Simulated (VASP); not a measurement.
ZrC:

```
Zr C
1.0
     0.00000    2.33456    2.33456
     2.33456    0.00000    2.33456
     2.33456    2.33456    0.00000
Zr C
1 1
Direct
  0.00000 0.00000 0.00000
  0.50000 0.50000 0.50000
```

Base run:

| Item | Value |
| --- | --- |
| Program | VASP 6.6.1 |
| Functional | r2SCAN |
| Potentials or basis | VASP PAW PBE potentials, release 64 (Zr_sv, C) |
| Cutoff | 660 eV |
| k mesh | 16 × 16 × 16 |
| Occupations | gaussian, width 0.1 eV |
| Spin | no spin polarisation |

Its results: band gap on the k mesh zero (bands 8 and 9 overlap by 1.33 eV); pressure 6.7 GPa.

Problem. The run is repeated on the same cell with these changes: functional from r2SCAN to PBEsol; cutoff from 660 eV to 600 eV. What comes out?

Solution. Band gap on the k mesh zero (bands 8 and 9 overlap by 1.33 eV); pressure 0.3 GPa.

Caveats: the PAW data sets were made with another functional, which shifts forces and pressure a little; the cell stands under pressure (at least some runs).

Wall time of the runs with 2 atoms in the input: PBEsol single point, 61 s; r2SCAN single point, 4.8 min. They ran on one MPI rank of Intel Xeon 8259CL. The times give a sense of scale, and aren't a controlled comparison. The hosts were shared with other jobs, which can slow a run.
